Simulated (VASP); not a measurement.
## AlAs: single point with PBE+D3(BJ)

The system is AlAs, a slab with vacuum.

```
Al As
1.0
     4.03816    0.00000    0.00000
    -2.01908    3.49715    0.00000
     0.00000    0.00000   18.41728
Al As
2 2
Direct
  0.33333 0.66667 0.26924
  0.11111 0.55556 0.51784
  0.66667 0.33333 0.24434
  0.77778 0.88889 0.49294
```

This cell differs from its parent crystal: layers slid over each other.

| Item | Value |
| --- | --- |
| Program | VASP 6.6.1 |
| Task | single point |
| Functional | PBE |
| Dispersion | D3(BJ) |
| Potentials or basis | VASP PAW PBE potentials, release 64 (Al, As) |
| Cutoff | 400 eV |
| k mesh | 9 × 9 × 1 |
| Occupations | gaussian, width 0.05 eV |
| Spin | no spin polarisation |

```json
{"Largest force": "0.105 eV/Å", "Band gap on the k mesh": "0.98 eV (least direct gap 1.22 eV)", "Dispersion energy per atom": "-0.168 eV"}
```

Forces in eV/Å, atoms in the order of the input:
```
Al   0.017  0.010  0.103
Al  -0.011 -0.006 -0.033
As  -0.007 -0.004  0.029
As   0.001  0.001 -0.098
```

Levels at points of the mesh, in eV from the valence-band top:
| k point | band 5 | band 6 | band 7 | band 8 | band 9 | band 10 | band 11 | band 12 |
| --- | --- | --- | --- | --- | --- | --- | --- | --- |
| (0.00, 0.00, 0.00) | -1.34 | -1.34 | -0.52 | -0.52 | 0.98 | 1.89 | 2.95 | 3.96 |

It took 2.6 min on 1 thread of Intel(R) Xeon(R) Processor (Emerald Rapids), on a shared host, peak memory 0.32 GiB.

Caveat: the cell differs from its parent crystal (layers slid over each other).
